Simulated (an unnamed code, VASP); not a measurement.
## SnO in VASP and in the unnamed code

```
Sn O
1.0
     3.82056   -0.00001    0.00000
     0.00001    3.82056    0.00000
     0.00000    0.00000   30.63492
Sn O
2 2
Direct
  0.75000 0.25000 0.46142
  0.25000 0.75000 0.53858
  0.25000 0.25000 0.50000
  0.75000 0.75000 0.50000
```

Alike in both runs: functional PBE; dispersion D3(BJ); k mesh 6 × 6 × 1; occupations gaussian, width 0.02 eV; no spin polarisation.

The unnamed code relaxed the structure, and its values are those at the end. VASP's run is a single point on that final structure, the one shown.

|  | VASP | unnamed code |
| --- | --- | --- |
| version | VASP 6.6.1 | unnamed code |
| potentials or method | VASP PAW PBE potentials, release 64 (Sn_d, O_h) | scalar-relativistic, plane waves, PAW |
| plane-wave cutoff (eV) | 1000 | 420 |
| valence electrons in the cell | 40 | 40 |

The unnamed code gave:

```
gap on the k mesh at the Fermi level (eV) : 3.11
least direct gap on the mesh (eV)         : 3.17
rms of the force components (eV/Å)        : 0.000
```

Task: What did VASP give for the same quantities?

Result: gap on the k mesh at the Fermi level (eV): 3.09; least direct gap on the mesh (eV): 3.14; rms of the force components (eV/Å): 0.032.

The unnamed code's warnings: near symmetry operations not taken, structure snapped to symmetry, xc potential rough in thin density.

How long it took:

- unnamed code: 94 s of wall time on 2 threads of an Arm Neoverse N1, started by `dft run input.yaml --threads 2 --pin off --max-ram 5120MiB --backend cpu --events-out ev --progress --plain --runs-dir out`.

Each time is that of a single run on a shared host, so it is rough. The unnamed code's time covers its whole relaxation, of 8 steps. The unnamed code was a development build. These times show the scale of the cost.
